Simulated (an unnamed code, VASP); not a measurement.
## BiP: VASP beside the unnamed code

```
P Bi
1.0
     3.85227    0.00000    0.00000
    -1.92614    3.33616    0.00000
     0.00000    0.00000   26.58566
P Bi
1 1
Direct
  0.33333 0.66667 0.31843
  0.66667 0.33333 0.37340
```

Alike in both runs: task single point; functional HSE06; k mesh 6 × 6 × 1; no spin polarisation.

```csv
,VASP,unnamed code
version,VASP 6.6.1,unnamed code
potentials or method,"VASP PAW PBE potentials, release 64 (P, Bi_d)","plane waves, PAW"
plane-wave cutoff (eV),400,420
occupations,"gaussian, width 0.01 eV",fixed
valence electrons in the cell,20,20
```

```tsv
	VASP	unnamed code	unnamed code less VASP
gap on the k mesh at the Fermi level (eV)	2.13	2.13	0.000
rms of the force components (eV/Å)	0.099	0.096	-0.0037
```

Atom by atom the forces differ by 0.004 eV/Å (rms over components). The unnamed code's warnings: stress exchange threshold loose, stress scf threshold loose.

Neither program's run includes spin-orbit coupling.

Run times:

- unnamed code: 40 s of wall time on 1 NVIDIA H100 GPU, with 2 threads of an AMD EPYC 7R13 (Zen 3).

Each run was timed once on a host shared with other jobs, which can slow it. A time includes anything else that the run computed. The unnamed code was a development build.
